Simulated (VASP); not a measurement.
# B2O3 in VASP: notebook, part 2 of 2

VASP 6.6.1.

## Step 3: Single point, PBE

The input, INCAR:

```
SYSTEM = B2O3
ALGO = Normal ; EDIFF = 1E-6
ENCUT = 520 ; GGA = PE
ISIF = 2 ; ISMEAR = -1
ISYM = 0 ; LASPH = .True.
LCHARG = .False. ; LREAL = Auto
LWAVE = .False. ; NBANDS = 49
NELM = 60 ; PREC = Accurate
SIGMA = 0.293
```

The input, KPOINTS:

```
k-points
0
Gamma
  1 1 1
  0 0 0
```

The input, POSCAR:

```
B2O3
1.0
    5.8498440000      0.0085590000      0.0958080000
    0.0085590000      5.7194010000      0.0236370000
    0.0958080000      0.0236370000      5.5609530000
B O
6 9
Direct
    0.5031134160      0.4251999747      1.4301176899
    0.1801020670      0.7363806574      0.4018800288
    0.9310535426      0.9171986084      0.4490618422
    0.6381068639      1.0633737786      0.6812789627
    1.0515382872      0.3955103663      1.0046748356
    0.6650571184      0.1570249604      0.1098303849
    0.4967069246      0.2743014466      1.2050479189
   -0.1199917310      0.2378406009      0.0264093815
    0.5863267983      0.3353154532      0.6368020645
   -0.0444524963      0.6871731700      1.3590791349
    0.1528373906      0.9806776096      0.4992327176
    0.2269607231      0.5475701085      0.9498843872
    0.3868301619      0.6068404619      0.3779741868
    0.5908192118      0.9641499803      0.8939297239
    0.7142142719      0.9877445844      0.4572355207
```

Potentials or basis: VASP PAW PBE potentials, release 64 (B, O).

On the command line:

```sh
$ cat potpaw_PBE.64/B/POTCAR potpaw_PBE.64/O/POTCAR > POTCAR
$ mpirun -np 1 vasp_gam > vasp.out
```

OUTCAR:

```text
SYSTEM = B2O3
   EDIFF = 1E-6
   ENCUT = 520
   GGA = PE
   ISIF = 2
   ISMEAR = -1
   ISYM = 0
   LASPH = .True.
   LREAL = Auto
   NELM = 60
   PREC = Accurate

 ion  position               nearest neighbor table
   1  0.503  0.425  0.430-  13 1.28   9 1.36   7 1.53
   2  0.180  0.736  0.402-  10 1.37  13 1.42  11 1.51   3 1.80
   3  0.931  0.917  0.449-  15 1.33  11 1.39  10 1.42   2 1.80
   4  0.638  0.063  0.681-  14 1.33  15 1.38   9 1.60
   5  0.052  0.396  0.005-   8 1.35  12 1.37
   6  0.665  0.157  0.110-   7 1.29   8 1.40  14 1.71
   7  0.497  0.274  0.205-   6 1.29   1 1.53
   8  0.880  0.238  0.026-   5 1.35   6 1.40
   9  0.586  0.335  0.637-   1 1.36   4 1.60
  10  0.956  0.687  0.359-   2 1.37   3 1.42
  11  0.153  0.981  0.499-   3 1.39   2 1.51
  12  0.227  0.548  0.950-   5 1.37
  13  0.387  0.607  0.378-   1 1.28   2 1.42
  14  0.591  0.964  0.894-   4 1.33   6 1.71
  15  0.714  0.988  0.457-   3 1.33   4 1.38

IMPORTANT INFORMATION: All symmetrisations will be switched off!
NOSYMM: (Re-)initialisation of all symmetry stuff for point group C_1.

----------------------------------------------------------------------------------------

                                     Primitive cell

  volume of cell :     186.0000

  direct lattice vectors                    reciprocal lattice vectors
     5.849844000  0.008559000  0.095808000     0.170993318 -0.000243718 -0.002944957
     0.008559000  5.719401000  0.023637000    -0.000243718  0.174846903 -0.000738993
     0.095808000  0.023637000  5.560953000    -0.002944957 -0.000738993  0.179879171

  length of vectors
     5.850634774  5.719456247  5.561828490     0.171018850  0.174848635  0.179904795

  position of ions in fractional coordinates (direct lattice)
[... 111 lines left out ...]
   LRPA    =     F    only Hartree local field effects (RPA)
 non-spin polarized calculation
  energy-cutoff  :      520.00
  volume of cell :      186.00
 maximum number of plane-waves:      2509
 NGX is ok and might be reduce to    42
   NGX = 21   NGY = 21   NGZ = 21

 number of electron      72.0000003 magnetization

 Free energy of the ion-electron system (eV)
  ---------------------------------------------------
  ext. energy  EPLUGINS =         0.00000000
  ---------------------------------------------------
  free energy    TOTEN  =      -112.05072025 eV

  energy without entropy =     -112.04138577  energy(sigma->0) =     -112.04605301

 E-fermi :   1.2924     XC(G=0):  -8.3707

 val. band max:       -0.9434613756   @ k =   0.0000   0.0000   0.0000
 cond. band min:       3.3563679974   @ k =   0.0000   0.0000   0.0000
 fundamental gap:      4.2998293730
 Fermi energy:         1.2923944105

 k-point     1 :       0.0000    0.0000    0.0000
  band No.  band energies     occupation
      1     -22.4178      2.00000
      2     -21.6538      2.00000
      3     -21.3189      2.00000
      4     -20.8102      2.00000
      5     -19.6851      2.00000
      6     -19.3465      2.00000
[... 40 lines left out ...]
     47       8.3977      0.00000
     48       8.6960      0.00000
 [bands above 48 left out]

------------------------ aborting loop because EDIFF is reached ----------------------------------------

  FORCE on cell =-STRESS in cart. coord.  units (eV):
  Direction    XX          YY          ZZ          XY          YZ          ZX
  --------------------------------------------------------------------------------------
  -------------------------------------------------------------------------------------
  Total       -2.5841679     -6.0200259     -3.3525890    -11.8497213      2.2372307     -0.2717308
  in kB      -22.2596491    -51.8556332    -28.8787169   -102.0717864     19.2711821     -2.3406502
  external PRESSURE =     -34.3313331 kB  Pullay stress =       0.0000000 kB

 VOLUME and BASIS-vectors are now :
 -----------------------------------------------------------------------------
  energy-cutoff  :      520.00
  volume of cell :      186.00
      direct lattice vectors                 reciprocal lattice vectors
     5.849844000  0.008559000  0.095808000     0.170993318 -0.000243718 -0.002944957
     0.008559000  5.719401000  0.023637000    -0.000243718  0.174846903 -0.000738993
     0.095808000  0.023637000  5.560953000    -0.002944957 -0.000738993  0.179879171

 POSITION                                       TOTAL-FORCE (eV/Angst)
 -----------------------------------------------------------------------------------
      2.98798      2.44636      2.45012         0.932878     -4.729770     -0.564488
      1.09837      4.22270      2.26950         3.441273     -0.752939      0.495545
      5.49739      5.26441      2.60809         0.495777     -1.585776     -0.422684
      3.79864      0.38403      3.85119        -2.109460      4.256852     -0.192565
      0.30532      2.26263      0.04028         3.435780      3.351320     -1.569711
      3.90235      0.90638      0.67819        -0.742443     -0.792642     -3.858312
      2.92765      1.57794      1.19433         0.306621      0.154212      2.298273
      5.15248      1.36846      0.23679         2.025470      0.716954      0.652838
      3.49380      1.93787      3.60533         0.216879     -1.579536      0.099951
      5.63009      3.94689      2.10461         0.945944     -0.666434     -0.308699
      0.95030      5.62200      2.81403        -0.407925     -1.283951     -0.637479
      1.42338      3.15617      5.31695        -6.156121     -4.489871      0.804216
      2.30430      3.48301      2.15330        -4.206955      5.527902      1.051422
      3.55010      5.54055      5.05050         1.391101      1.893869      1.435642
      4.23030      5.66623      2.63444         0.431182     -0.020189      0.716052
 -----------------------------------------------------------------------------------
    total drift:                               -0.003543      0.000690      0.006155

  FREE ENERGIE OF THE ION-ELECTRON SYSTEM (eV)
  ---------------------------------------------------
  free  energy   TOTEN  =      -112.0507202530 eV

  energy  without entropy=     -112.0413857733  energy(sigma->0) =     -112.04605301
```

OSZICAR:

```text
N       E                     dE             d eps       ncg     rms          rms(c)
DAV:   1     0.620562256378E+03    0.62056E+03   -0.43813E+04    98   0.143E+03
DAV:   2    -0.737975559488E+02   -0.69436E+03   -0.66976E+03   124   0.356E+02
DAV:   3    -0.122730800432E+03   -0.48933E+02   -0.48571E+02   116   0.101E+02
DAV:   4    -0.123573225448E+03   -0.84243E+00   -0.84088E+00   124   0.141E+01
DAV:   5    -0.123585519503E+03   -0.12294E-01   -0.12277E-01   124   0.171E+00    0.219E+01
DAV:   6    -0.112717311107E+03    0.10868E+02   -0.42041E+01   107   0.291E+01    0.888E+00
DAV:   7    -0.112241203960E+03    0.47611E+00   -0.18573E+00   115   0.679E+00    0.508E+00
DAV:   8    -0.112055814567E+03    0.18539E+00   -0.45499E-01   124   0.356E+00    0.221E+00
DAV:   9    -0.112047261984E+03    0.85526E-02   -0.12301E-01   124   0.183E+00    0.396E-01
DAV:  10    -0.112049392526E+03   -0.21305E-02   -0.17641E-02   116   0.758E-01    0.204E-01
DAV:  11    -0.112050316121E+03   -0.92360E-03   -0.28162E-03   116   0.311E-01    0.782E-02
DAV:  12    -0.112050651791E+03   -0.33567E-03   -0.46729E-04   100   0.114E-01    0.325E-02
DAV:  13    -0.112050711439E+03   -0.59648E-04   -0.65964E-05   124   0.542E-02    0.126E-02
DAV:  14    -0.112050719130E+03   -0.76903E-05   -0.16081E-05   100   0.225E-02    0.562E-03
DAV:  15    -0.112050720197E+03   -0.10674E-05   -0.55392E-06   108   0.148E-02    0.289E-03
DAV:  16    -0.112050720253E+03   -0.56011E-07   -0.70640E-07    76   0.649E-03
   1 F= -.11205072E+03 E0= -.11204605E+03  d E =-.933448E-02
```

stdout:

```text
POSCAR found type information on POSCAR B O
 POSCAR found :  2 types and      15 ions
 scaLAPACK will be used
 LDA part: xc-table for (Slater+PW92), standard interpolation
 POSCAR, INCAR and KPOINTS ok, starting setup
 FFT: planning ... GRIDC
 FFT: planning ... GRID_SOFT
 FFT: planning ... GRID
 WAVECAR not read
 entering main loop
```

It took 35 s on 1 thread of Intel Xeon 8259CL, shared host; peak memory 0.26 GiB.

What came out:

```
Free energy            : -112.0507 eV
Pressure               : -3.4 GPa
Largest force          : 7.662 eV/Å
Band gap on the k mesh : 4.30 eV
```

Forces on the atoms (eV/Å):
```
B    0.933 -4.730 -0.564
B    3.441 -0.753  0.496
B    0.496 -1.586 -0.423
B   -2.109  4.257 -0.193
B    3.436  3.351 -1.570
B   -0.742 -0.793 -3.858
O    0.307  0.154  2.298
O    2.025  0.717  0.653
O    0.217 -1.580  0.100
O    0.946 -0.666 -0.309
O   -0.408 -1.284 -0.637
O   -6.156 -4.490  0.804
O   -4.207  5.528  1.051
O    1.391  1.894  1.436
O    0.431 -0.020  0.716
```

Caveat: the k points lie up to 1.13 Å⁻¹ apart.

## Step 4: Single point, PBE

The input, INCAR:

```
SYSTEM = B2O3
ALGO = Normal
EDIFF = 1E-6
ENCUT = 520
GGA = PE
ISIF = 2
ISMEAR = -1
ISYM = 0
LASPH = .TRUE.
LCHARG = .TRUE.
LELF = .TRUE.
LREAL = Auto
LVHAR = .TRUE.
LWAVE = .FALSE.
NBANDS = 49
NELM = 60
PREC = Accurate
SIGMA = 0.293
```

The input, KPOINTS:

```
k-points
0
G
  1 1 1
  0 0 0
```

The input, POSCAR:

```
B2O3
1.0
    5.8498440000      0.0085590000      0.0958080000
    0.0085590000      5.7194010000      0.0236370000
    0.0958080000      0.0236370000      5.5609530000
B O
6 9
Direct
    0.4563591655      0.3111990680      1.4035521121
    0.1602680849      0.6862351473      0.4611954993
    0.8724308064      0.8467800111      0.5115887169
    0.6843063810      1.1329078385      0.6965688132
    0.8869561044      0.2799420826      0.9992602920
    0.5719783523      0.1405917666      0.1313934375
    0.3683502457      0.1788069852      1.2518695337
   -0.1915285316      0.1620626147      0.1897538590
    0.6056373395      0.3293088582      0.5878892025
   -0.0505920708      0.6123844976      1.4518132401
    0.0910776481      0.9484424678      0.5488711554
   -0.0303859669      0.4109080153      0.8752108831
    0.3547889455      0.5208518335      0.3806263074
    0.5505060776      1.1656448727      0.9099195346
    0.6682572313      0.8746883812      0.5689293907
```

On the command line:

```sh
$ cat potpaw_PBE.64/B/POTCAR potpaw_PBE.64/O/POTCAR > POTCAR
$ mpirun -np 1 vasp_gam > vasp.out
```

Wall time 44 s (1 thread of Intel Xeon 8259CL, shared host); peak memory 0.27 GiB.

It converged, with:

| Quantity | Value |
| --- | --- |
| Free energy | -107.3553 eV |
| Pressure | 16.4 GPa |
| Largest force | 12.308 eV/Å |
| Band gap on the k mesh | 2.86 eV |

Forces on the atoms (eV/Å):
```
B   -0.521  6.284  5.491
B    3.303 -1.121 -0.386
B    7.037 -3.321 -0.566
B   -4.538 -0.901 -1.028
B   -3.255 -6.771  8.113
B    0.974 -0.781  2.676
O    0.364 -6.092 -2.164
O   -0.741 -1.191  1.168
O    1.794 -1.521 -2.750
O   -1.842 -0.554 -1.654
O    0.592 -1.847 -0.703
O    5.475  7.837 -7.753
O   -4.144  7.163  1.489
O   -0.152 -2.615 -5.259
O   -4.345  5.432  3.326
```

Stress tensor (GPa, compression positive):
```
11.80  7.00 -2.53
 7.00  8.41 -8.46
-2.53 -8.46 29.09
```

Levels at points of the mesh, in eV from the valence-band top:
```
           k point  band 33  band 34  band 35  band 36  band 37  band 38  band 39  band 40
(0.00, 0.00, 0.00)    -0.60    -0.45    -0.24     0.00     2.86     5.38     6.09     6.58
```

Caveat: the k points lie up to 1.13 Å⁻¹ apart.

## Step 5: Single point, PBE

The input, INCAR:

```
SYSTEM = B2O3
PREC     = Accurate       ! precision mode
ENCUT    = 520            ! plane-wave cutoff, eV
EDIFF    = 1E-6           ! SCF threshold, eV
ISMEAR   = -1             ! smearing method
SIGMA    = 0.2111         ! smearing width, eV
LREAL    = Auto         
LASPH    = .TRUE.         ! aspherical terms in the spheres
NELM     = 100            ! most SCF steps
ALGO     = Normal         ! electronic algorithm
ISIF     = 2              ! what is computed and relaxed
LWAVE    = .FALSE.        ! write WAVECAR
LCHARG   = .TRUE.         ! write CHGCAR
GGA      = PE             ! functional
LELF     = .TRUE.         ! ELF
LVHAR    = .TRUE.       
NBANDS   = 49             ! bands
ISYM     = 0
```

The input, KPOINTS:

```
Automatic mesh
0
G
  1 1 1
  0 0 0
```

The input, POSCAR:

```
B2O3
1.0
    5.8498440000      0.0085590000      0.0958080000
    0.0085590000      5.7194010000      0.0236370000
    0.0958080000      0.0236370000      5.5609530000
B O
6 9
Direct
    0.5132009163      0.3938307122      0.3856557087
    0.2576709893      0.7316593243      0.3988459939
    0.9844234517      0.8116365302      0.5170088122
    0.6843051471      0.0589884589      0.6668520274
    0.9669780211      0.3079484704      1.0827873913
    0.5556595342      0.1027955698      0.0662531391
    0.4164419034      0.2553221511      0.1721414449
    0.8177782746      0.1218634294      0.0669634887
    0.6367394493      0.2689585000      0.5460351661
    1.1331612340      0.6439594469      0.5928826982
    0.1078756723      0.8899729043      0.2902979684
    1.0295845668      0.5178608397      0.9949224324
    0.4618027180      0.6255803791      0.3549682513
    0.5182469330     -0.0267890357      0.8272438214
    0.8315280029      0.8958672898      0.6535380446
```

On the command line:

```sh
$ cat potpaw_PBE.64/B/POTCAR potpaw_PBE.64/O/POTCAR > POTCAR
$ mpirun -np 1 vasp_gam > vasp.out
```

Wall time 47 s (1 thread of Intel Xeon 8259CL, shared host); peak memory 0.26 GiB.

The run converged. Its results:

```
Free energy            : -111.6525 eV
Pressure               : 0.7 GPa
Largest force          : 6.687 eV/Å
Band gap on the k mesh : 3.85 eV
```

Forces in eV/Å, atoms in the order of the input:
```
B   -0.730 -1.340 -1.838
B   -0.036 -1.389 -0.781
B    3.703 -0.753 -2.692
B   -4.831  2.177  1.141
B   -1.491  3.547 -3.342
B    2.648 -0.335 -5.040
O    1.023  0.233  2.699
O   -0.660  1.365  0.952
O    0.334  0.750 -0.488
O   -0.100 -0.734  0.127
O    0.529 -0.107  1.689
O   -1.220 -5.603  3.440
O    1.617 -0.231 -0.114
O   -1.961  2.899  4.533
O    1.175 -0.480 -0.286
```

Stress tensor (GPa, compression positive):
```
 8.63 -8.37 -8.61
-8.37 -5.84  4.52
-8.61  4.52 -0.66
```

Levels at points of the mesh, in eV from the valence-band top:
```
           k point  band 32  band 33  band 34  band 35  band 36  band 37  band 38  band 39  band 40  band 41
(0.00, 0.00, 0.00)    -1.30    -0.66    -0.33    -0.20     0.00     3.85     4.65     5.42     5.71     6.67
```

Caveat: the k points lie up to 1.13 Å⁻¹ apart.

## Step 6: Single point, PBE

The input, INCAR:

```
SYSTEM = B2O3
PREC     = Accurate       ! precision mode
ENCUT    = 520            ! plane-wave cutoff, eV
EDIFF    = 1E-6           ! SCF threshold, eV
ISMEAR   = -1             ! smearing method
SIGMA    = 0.2111         ! smearing width, eV
LREAL    = Auto         
LASPH    = .True.         ! aspherical terms in the spheres
NELM     = 60             ! most SCF steps
ALGO     = Normal         ! electronic algorithm
ISIF     = 2              ! what is computed and relaxed
LWAVE    = .False.        ! write WAVECAR
LCHARG   = .False.        ! write CHGCAR
GGA      = PE             ! functional
ISYM     = 0            
NBANDS   = 49             ! bands
```

The input, KPOINTS:

```
Automatic mesh
0
Gamma
  1 1 1
  0 0 0
```

The input, POSCAR:

```
B2O3
1.0
    5.8498440000      0.0085590000      0.0958080000
    0.0085590000      5.7194010000      0.0236370000
    0.0958080000      0.0236370000      5.5609530000
B O
6 9
Direct
    0.5105309394      0.3812241723      0.4102658404
    0.2209899588      0.6448842734      0.3948381266
    0.9688134013      0.8069197414      0.5015166939
    0.6646147591      0.0983282324      0.6713191794
    0.9753787343      0.4274592243      1.0871945979
    0.6138137683      0.1528303730      0.0717595130
    0.4661229437      0.1842305632      0.2696190806
    0.7919940047      0.3170467460      0.0631995279
    0.6321346518      0.3294181483      0.6112058466
    1.0824860088      0.6292333188      0.6030092311
    0.1347834743      0.8995570641      0.3485136153
    1.1540022027      0.5474271217      1.0793953522
    0.4327283423      0.5939332990      0.3602645736
    0.5315196894      0.0447004444      0.8748553669
    0.7935044496      0.9254552757      0.5885081099
```

Potentials or basis: VASP PAW PBE potentials, release 64 (B, O).

On the command line:

```sh
$ cat potpaw_PBE.64/B/POTCAR potpaw_PBE.64/O/POTCAR > POTCAR
$ mpirun -np 1 vasp_gam > vasp.out
```

It took 43 s on 1 thread of Intel Xeon 8259CL, shared host; peak memory 0.26 GiB.

Results (log left out):

```yaml
Free_energy: -113.7110 eV
Pressure: 9.8 GPa
Largest_force: 5.517 eV/Å
Band_gap_on_the_k_mesh: 3.97 eV
```

Forces in eV/Å, atoms in the order of the input:
```
B    0.865 -2.319  0.649
B   -2.315  4.843 -1.275
B    2.052  3.166  0.049
B   -0.839 -0.143  0.328
B    1.804  0.583 -1.005
B   -3.398  1.034  0.628
O    1.174  0.199 -0.634
O   -0.278 -1.073 -0.362
O    0.344  0.760 -1.203
O   -0.907 -4.381  1.094
O   -0.569 -1.233 -1.578
O   -1.435 -0.880  0.891
O    4.047 -0.690  0.543
O    1.092 -0.318  1.880
O   -1.638  0.452 -0.005
```

Stress tensor (GPa, compression positive):
```
13.13 -2.50 -2.57
-2.50  6.50 -1.78
-2.57 -1.78  9.79
```

Levels at points of the mesh, in eV from the valence-band top:
| k point | band 34 | band 35 | band 36 | band 37 | band 38 | band 39 |
| --- | --- | --- | --- | --- | --- | --- |
| (0.00, 0.00, 0.00) | -1.12 | -0.80 | 0.00 | 3.97 | 5.16 | 5.69 |

Caveat: the k points lie up to 1.13 Å⁻¹ apart.
